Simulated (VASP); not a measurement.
# Fe (P4/nmm) in VASP: notebook

Fe is run at these levels: PBE; tasks: single point.

Program: VASP 6.6.1. These are calculated values, not measurements. Logs are shortened: lines on timing, memory, paths and dates and some standing lists are left out, and cuts for length are marked.

## 1. The cell of the first run

It takes space group P4/nmm (No. 129, tetragonal). The conventional cell has a = 2.866 Å, b = 2.866 Å, c = 2.866 Å, α = 90.00°, β = 90.00°, γ = 90.00°. Within 3.2 Å of Fe (site symmetry 4mm) lie 14 Fe at 2.46 to 2.87 Å.

## 2. Single point, PBE, non-collinear spin, typed start

INCAR

```
  PREC = Accurate
  ENCUT = 600
  EDIFF = 1E-6
  ISMEAR = -1
  SIGMA = 0.27211386245988
  LREAL = False
  LASPH = True
  NELM = 200
  ALGO = Normal
  ISIF = 2
  LWAVE = False
  LCHARG = False
  LNONCOLLINEAR = True
  MAGMOM = 0 0 2 0.894 0 1.789
  LORBIT = 11
  LMAXMIX = 4
  GGA = PE
  NBANDS = 28
  GGA_COMPAT = False
```

KPOINTS

```
Automatic mesh
0
Gamma
  2 2 2
```

POSCAR

```
Fe
1.0
    2.8660000000      0.0000000000      0.0000000000
    0.0000000000      2.8660000000      0.0000000000
    0.0000000000      0.0000000000      2.8660000000
Fe
2
Direct
    0.0034891835      0.0000000000      0.0000000000
    0.5200000000      0.5000000000      0.5000000000
```

Potentials or basis: VASP PAW PBE potentials, release 64 (Fe).

On the command line:

```bash
$ cat potpaw_PBE.64/Fe/POTCAR > POTCAR
$ mpirun -np 1 vasp_ncl > vasp.out
```

OUTCAR:

```text
PREC = Accurate
   ENCUT = 600
   EDIFF = 1E-6
   ISMEAR = -1
   LREAL = False
   LASPH = True
   NELM = 200
   ISIF = 2
   LNONCOLLINEAR = True
   LORBIT = 11
   GGA = PE

 ion  position               nearest neighbor table
   1  0.003  0.000  0.000-   2 2.46   2 2.46   2 2.46   2 2.46   2 2.51   2 2.51   2 2.51   2 2.51

   2  0.520  0.500  0.500-   1 2.46   1 2.46   1 2.46   1 2.46   1 2.51   1 2.51   1 2.51   1 2.51

  LATTYP: Found a simple cubic cell.
 ALAT       =     2.8660000000

  Lattice vectors:

 A1 = (   2.8660000000,   0.0000000000,   0.0000000000)
 A2 = (   0.0000000000,   2.8660000000,   0.0000000000)
 A3 = (   0.0000000000,   0.0000000000,   2.8660000000)

Analysis of symmetry for initial positions (statically):
=====================================================================
 Subroutine PRICEL returns:
 Original cell was already a primitive cell.

 Routine SETGRP: Setting up the symmetry group for a
 simple cubic supercell.

 Subroutine GETGRP returns: Found 16 space group operations
 (whereof  8 operations were pure point group operations)
 out of a pool of 48 trial point group operations.

The static configuration has the point symmetry C_4v.
 The point group associated with its full space group is D_4h.

Analysis of symmetry for dynamics (positions and initial velocities):
=====================================================================
 Subroutine PRICEL returns:
 Original cell was already a primitive cell.

 Routine SETGRP: Setting up the symmetry group for a
 simple cubic supercell.

 Subroutine GETGRP returns: Found 16 space group operations
 (whereof  8 operations were pure point group operations)
 out of a pool of 48 trial point group operations.

The dynamic configuration has the point symmetry C_4v.
 The point group associated with its full space group is D_4h.

Analysis of structural, dynamic, and magnetic symmetry:
=====================================================================
 Subroutine PRICEL returns:
 Original cell was already a primitive cell.

 Routine SETGRP: Setting up the symmetry group for a
 simple cubic supercell.

 Subroutine GETGRP returns: Found  1 space group operations
 (whereof  1 operations were pure point group operations)
 out of a pool of 48 trial point group operations.

The overall configuration has the point symmetry C_1 .

 Subroutine INISYM returns: Found  1 space group operations
 (whereof  1 operations are pure point group operations),
 and found     1 'primitive' translations

----------------------------------------------------------------------------------------

                                     Primitive cell

  volume of cell :      23.5412

  direct lattice vectors                    reciprocal lattice vectors
     2.866000000  0.000000000  0.000000000     0.348918353  0.000000000  0.000000000
     0.000000000  2.866000000  0.000000000     0.000000000  0.348918353  0.000000000
     0.000000000  0.000000000  2.866000000     0.000000000  0.000000000  0.348918353

  length of vectors
     2.866000000  2.866000000  2.866000000     0.348918353  0.348918353  0.348918353

  position of ions in fractional coordinates (direct lattice)
     0.003489184  0.000000000  0.000000000
     0.520000000  0.500000000  0.500000000

  ion indices of the primitive-cell ions
   primitive index   ion index
                 1           1
                 2           2

----------------------------------------------------------------------------------------

 KPOINTS: Automatic mesh

Automatic generation of k-mesh.
 Grid dimensions read from file:
 generate k-points for:    2    2    2

 Generating k-lattice:

  Cartesian coordinates                     Fractional coordinates (reciprocal lattice)
     0.174459177  0.000000000  0.000000000     0.500000000  0.000000000  0.000000000
     0.000000000  0.174459177  0.000000000     0.000000000  0.500000000  0.000000000
     0.000000000  0.000000000  0.174459177     0.000000000  0.000000000  0.500000000

  Length of vectors
     0.174459177  0.174459177  0.174459177

  Shift w.r.t. Gamma in fractional coordinates (k-lattice)
     0.000000000  0.000000000  0.000000000

 Subroutine IBZKPT returns following result:
 ===========================================

 Found      8 irreducible k-points:

 Following reciprocal coordinates:
            Coordinates               Weight
  0.000000  0.000000  0.000000      1.000000
  0.500000  0.000000  0.000000      1.000000
  0.000000  0.500000  0.000000      1.000000
  0.000000  0.000000  0.500000      1.000000
  0.500000  0.500000  0.000000      1.000000
  0.000000  0.500000  0.500000      1.000000
  0.500000  0.000000  0.500000      1.000000
  0.500000  0.500000  0.500000      1.000000
   k-points           NKPTS =      8   k-points in BZ     NKDIM =      8   number of bands    NBANDS=     28
   number of dos      NEDOS =    301   number of ions     NIONS =      2
   total plane-waves  NPLWV =  13824
   dimension x,y,z NGX =    24 NGY =   24 NGZ =   24
   dimension x,y,z NGXF=    48 NGYF=   48 NGZF=   48
   ions per type =               2
   NGX,Y,Z   is equivalent  to a cutoff of  13.92, 13.92, 13.92 a.u.
   NGXF,Y,Z  is equivalent  to a cutoff of  27.84, 27.84, 27.84 a.u.
 SYSTEM =  unknown system
   PREC   = accura    normal or accurate (medium, high low for compatibility)
   ISTART =      0    job   : 0-new  1-cont  2-samecut
   ICHARG =      2    charge: 1-file 2-atom 10-const
   ISPIN  =      1    spin polarized calculation?
   LNONCOLLINEAR =      T non collinear calculations
   LSORBIT =      F    spin-orbit coupling
   LASPH  =      T    aspherical Exc in radial PAW
   ENCUT  =  600.0 eV  44.10 Ry    6.64 a.u.   5.72  5.72  5.72*2*pi/ulx,y,z
   NELM   =    200;   NELMIN=  2; NELMDL= -5     # of ELM steps
   EDIFF  = 0.1E-05   stopping-criterion for ELM
   LREAL  =      F    real-space projection
   EDIFFG = 0.1E-04   stopping-criterion for IOM
   NSW    =      0    number of steps for IOM
   IBRION =     -1    ionic relax: 0-MD 1-quasi-New 2-CG
   NFREE  =      0    steps in history (QN), initial steepest desc. (CG)
   ISIF   =      2    stress and relaxation
   ISYM   =      2    0-nonsym 1-usesym 2-fastsym
   POTIM  = 0.5000    time-step for ionic-motion
   TEBEG  =    0.0;   TEEND  =   0.0 temperature during run
   PSTRESS=    0.0 pullay stress
   NELECT =      16.0000    total number of electrons
   NUPDOWN=      -1.0000    fix difference up-down
   EMIN   =  10.00;   EMAX   =-10.00  energy-range for DOS
   EFERMI =   0.00;   METHOD = LEGACY
   ISMEAR =    -1;   SIGMA  =   0.27  broadening in eV -4-tet -1-fermi 0-gaus
   EFERMI_NEDOS =   21; number of points for ismear=-14 and -15
   IALGO  =     38    algorithm
   IMIX   =      4    mixing-type and parameters
     AMIX     =   0.40;   BMIX     =  1.00
     AMIX_MAG =   1.60;   BMIX_MAG =  1.00
  volume/ion in A,a.u.               =      11.77        79.43
  Fermi-wavevector in a.u.,A,eV,Ry     =   1.439368  2.720012 28.188298  2.071781
  Thomas-Fermi vector in A             =   2.558232
   LORBIT       =     11    0 simple, 1 ext, 2 COOP (PROOUT), +10 PAW based schemes
   GGA     = PE    functional components
   LHFCALC =     F    Hartree Fock is set to
   AEXX    =    0.0000 exact exchange contribution
   IVDW    =     0    specifies the selected vdW correction
   LEPSILON=     F    determine dielectric tensor
   LRPA    =     F    only Hartree local field effects (RPA)
  energy-cutoff  :      600.00
  volume of cell :       23.54
 maximum number of plane-waves:      1680
 NGX is ok and might be reduce to    24

 number of electron      15.9999993 magnetization       1.0032400     -0.0027605      4.2551474

 number of electron      15.9999993 magnetization       0.9549648      0.0009442      4.0555138

 Free energy of the ion-electron system (eV)
  ---------------------------------------------------
  ext. energy  EPLUGINS =         0.00000000
  ---------------------------------------------------
  free energy    TOTEN  =       -14.97439482 eV

  energy without entropy =      -14.00082973  energy(sigma->0) =      -14.48761227

 E-fermi :   5.9030     XC(G=0): -12.9047

 val. band max:        5.8337705686   @ k =   0.5000   0.0000   0.0000
 cond. band min:       6.0893189225   @ k =   0.0000   0.0000   0.0000
 fundamental gap:      0.2555483538
 Fermi energy:         5.9030124960

 k-point     1 :       0.0000    0.0000    0.0000
  band No.  band energies     occupation
      1      -2.9386      1.00000
      2      -2.3982      1.00000
      3       0.9270      1.00000
      4       0.9359      1.00000
      5       2.5980      0.99999
      6       2.6051      0.99999
[... 20 lines left out ...]
     27      15.5997      0.00000
     28      15.6242      0.00000
[... 187 lines left out ...]
 k-point     8 :       0.5000    0.5000    0.5000
  band No.  band energies     occupation
      1       2.4245      1.00000
      2       2.4245      1.00000
      3       2.4485      1.00000
      4       2.4485      1.00000
      5       2.4659      1.00000
      6       2.4659      1.00000
[... 20 lines left out ...]
     27      14.6890      0.00000
     28      14.6890      0.00000

------------------------ aborting loop because EDIFF is reached ----------------------------------------

  FORCE on cell =-STRESS in cart. coord.  units (eV):
  Direction    XX          YY          ZZ          XY          YZ          ZX
  --------------------------------------------------------------------------------------
  -------------------------------------------------------------------------------------
  Total        1.2843590      1.3519832      1.3517169     -0.0000029     -0.0000001     -0.0000001
  in kB       87.4114735     92.0138738     91.9957512     -0.0001952     -0.0000087     -0.0000064
  external PRESSURE =      90.4736995 kB  Pullay stress =       0.0000000 kB

 VOLUME and BASIS-vectors are now :
 -----------------------------------------------------------------------------
  energy-cutoff  :      600.00
  volume of cell :       23.54
      direct lattice vectors                 reciprocal lattice vectors
     2.866000000  0.000000000  0.000000000     0.348918353  0.000000000  0.000000000
     0.000000000  2.866000000  0.000000000     0.000000000  0.348918353  0.000000000
     0.000000000  0.000000000  2.866000000     0.000000000  0.000000000  0.348918353

 POSITION                                       TOTAL-FORCE (eV/Angst)
 -----------------------------------------------------------------------------------
      0.01000      0.00000      0.00000         0.165121     -0.000000      0.000000
      1.49032      1.43300      1.43300        -0.165121      0.000000     -0.000000
 -----------------------------------------------------------------------------------
    total drift:                                0.000148     -0.000001      0.000000

  FREE ENERGIE OF THE ION-ELECTRON SYSTEM (eV)
  ---------------------------------------------------
  free  energy   TOTEN  =       -14.9743948181 eV

  energy  without entropy=      -14.0008297253  energy(sigma->0) =      -14.48761227

 total charge

# of ion       s       p       d       tot
------------------------------------------
    1        0.471   0.511   6.233   7.215
    2        0.471   0.511   6.233   7.215
--------------------------------------------------
tot          0.943   1.021  12.466  14.430

 magnetization (x)

# of ion       s       p       d       tot
------------------------------------------
    1       -0.014   0.011  -0.563  -0.565
    2        0.018   0.035   1.434   1.487
--------------------------------------------------
tot          0.004   0.047   0.871   0.921

 magnetization (y)

# of ion       s       p       d       tot
------------------------------------------
    1        0.000   0.000   0.003   0.003
    2       -0.000  -0.000  -0.002  -0.002
--------------------------------------------------
tot          0.000   0.000   0.001   0.001

 magnetization (z)

# of ion       s       p       d       tot
------------------------------------------
    1        0.012   0.102   2.084   2.198
    2        0.005   0.096   1.613   1.715
--------------------------------------------------
tot          0.017   0.198   3.697   3.912
```

Run time: 69 s. Hardware: 1 thread of Intel Xeon 8481C, shared host; peak memory 0.2 GiB.

Results:

| Property | Result |
| --- | --- |
| Free energy | -14.9744 eV |
| Pressure | 9.0 GPa |
| Largest force | 0.165 eV/Å |
| Band gap on the k mesh | zero (bands 16 and 17 overlap by 0.61 eV) |
| Net moment | 4.17 μB per cell |
| Valence electrons inside the program's atomic spheres | Fe 7.21 |

Forces on the atoms (eV/Å):
```
Fe   0.165  0.000  0.000
Fe  -0.165  0.000  0.000
```

Levels at points of the mesh, in eV from the Fermi level:
```csv
k point,band 11,band 12,band 13,band 14,band 15,band 16,band 17,band 18,band 19,band 20
"(0.00, 0.00, 0.00)",-1.09,-0.99,-0.98,-0.98,0.19,0.19,0.20,1.22,1.24,1.83
"(0.50, 0.00, 0.00)",-1.46,-1.23,-1.09,-0.78,-0.29,-0.29,-0.29,-0.28,-0.28,-0.07
"(0.00, 0.50, 0.00)",-1.34,-1.34,-0.97,-0.97,-0.30,-0.30,-0.25,-0.25,-0.18,-0.18
"(0.00, 0.00, 0.50)",-1.34,-1.34,-0.97,-0.97,-0.30,-0.30,-0.25,-0.25,-0.18,-0.18
"(0.50, 0.50, 0.00)",-1.16,-1.16,-0.09,-0.09,0.32,0.32,0.40,0.40,1.12,1.12
"(0.00, 0.50, 0.50)",-1.16,-1.16,-0.10,-0.10,0.30,0.30,0.41,0.41,1.09,1.09
"(0.50, 0.00, 0.50)",-1.16,-1.16,-0.09,-0.09,0.32,0.32,0.40,0.40,1.12,1.12
"(0.50, 0.50, 0.50)",-2.01,-2.01,-1.14,-1.14,-1.14,-1.14,1.63,1.63,1.63,1.63
```

Moments on the atoms (μB; x, y, z):
```
Fe  -0.56  0.00  2.20
Fe   1.49  0.00  1.72
```

Caveat: the k points lie up to 1.10 Å⁻¹ apart, too coarse for converged energies and pressures of a metal; so wide a smearing shifts energies and pressures.

(Part 1 of 2 ends here.)

The gap in the log of VASP goes by the Fermi energy; the results here count the filled bands.